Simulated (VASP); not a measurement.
Input of a VASP 6.6.1 run:

Contents of INCAR:

```
PREC = Accurate
ENCUT = 600
EDIFF = 1E-8
ISMEAR = -1
SIGMA = 0.05
LREAL = F
LASPH = T
NELM = 60
ALGO = Normal
ISIF = 3
LWAVE = F
LCHARG = F
GGA = PE
IBRION = 6
NFREE = 2
POTIM = 0.015
NSW = 1
```

File KPOINTS:

```
regular mesh
0
Gamma
  7 7 7
```

POSCAR

```
Hf
1.0
    0.0000000000      2.2200000000      2.2200000000
    2.2200000000      0.0000000000      2.2200000000
    2.2200000000      2.2200000000      0.0000000000
Hf
1
Direct
    0.0000000000      0.0000000000      0.0000000000
```

Potentials or basis: VASP PAW PBE potentials, release 64 (Hf_pv).

Run with:

```console
$ cat potpaw_PBE.64/Hf_pv/POTCAR > POTCAR
$ mpirun -np 1 vasp_std > vasp.out
```

Problem. What does it give for the elastic constants C11, C12, C44?

Solution. 121, 115, 75 GPa.

Problem. Estimate the Voigt bulk modulus.

Solution. 117 GPa.

Elastic tensor in Voigt notation (GPa, in the Cartesian axes of the cell as first typed):
```
121 115 115   0   0   0
115 121 115   0   0   0
115 115 121   0   0   0
  0   0   0  75   0   0
  0   0   0   0  75   0
  0   0   0   0   0  75
```

Pressure term: the cell is under a pressure of 3.1 GPa, the mean of the first three numbers on OUTCAR's first "in kB" line. By convention, VASP's IBRION = 6 tables give the curvature of the energy in logarithmic strain, while the moduli and stability follow from the slopes of stress against strain. In a stressed cell the two differ by the pressure in the nine constants of the upper-left block (C11, C12, …, C33). So 3.1 GPa was added to those nine, and the others, such as C44, are unchanged. That makes C11 121 GPa in place of 118, and the Voigt bulk modulus 117 GPa in place of 114.

Caveat: the cell is under stress, which shifts elastic constants.

The PBE elastic-constant run behind this took 5.3 min of wall time on one MPI rank of Intel Xeon 8259CL. The host was shared, so the time is rough.
